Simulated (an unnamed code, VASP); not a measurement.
# Two plane-wave programs on SrAgI3

```
Sr Ag I
1.0
     5.52590    0.00000    0.00000
     0.00000    5.52590    0.00000
     0.00000    0.00000    6.70374
Sr Ag I
1 1 3
Cartesian
  0.0000 0.0000 3.3519
  0.0000 0.0000 0.0000
  2.7630 2.7630 3.3519
  2.7630 0.0000 0.0000
  0.0000 2.7630 0.0000
```

Alike in both runs: functional PBE; k mesh 8 × 8 × 6; occupations gaussian, width 0.1 eV; no spin polarisation.

The unnamed code relaxed the structure, and its values are those at the end. VASP's run is a single point on that final structure, the one shown.

```csv
,VASP,unnamed code
version,VASP 6.6.1,unnamed code
potentials or method,"VASP PAW PBE potentials, release 64 (Sr_sv, Ag, I)","scalar-relativistic, plane waves, PAW"
plane-wave cutoff (eV),520,420
valence electrons in the cell,42,80
```

|  | VASP | unnamed code | unnamed code less VASP |
| --- | --- | --- | --- |
| gap on the k mesh at the Fermi level (eV) | none | none | - |
| pressure (GPa) | 0.0 | 0.0 | +0.02 |

A gap of «none» marks a metal or a gap that the smearing closes. VASP's potentials hold 42 valence electrons a cell and the unnamed code's 80, so a difference there can come from the potentials and not from the codes.

Neither program's run includes spin-orbit coupling.

How long it took:

|  | unnamed code | VASP |
| --- | --- | --- |
| wall time | 109 s | not given |
| run on | 1 thread | 1 core |
| processor | Intel Xeon Platinum 8259CL (Skylake/Cascade Lake) | Intel Xeon Platinum 8259CL (Skylake/Cascade Lake) |
| launch command | `dft run input.yaml --threads 1 --pin off --max-ram 2560MiB --backend cpu --events-out ev --progress --plain --runs-dir out` | `mpirun -np 1 vasp_std > vasp.out` |

Each time is that of a single run on a shared host, so it is rough. The unnamed code's time covers its whole relaxation, of 3 steps. The unnamed code was a development build.
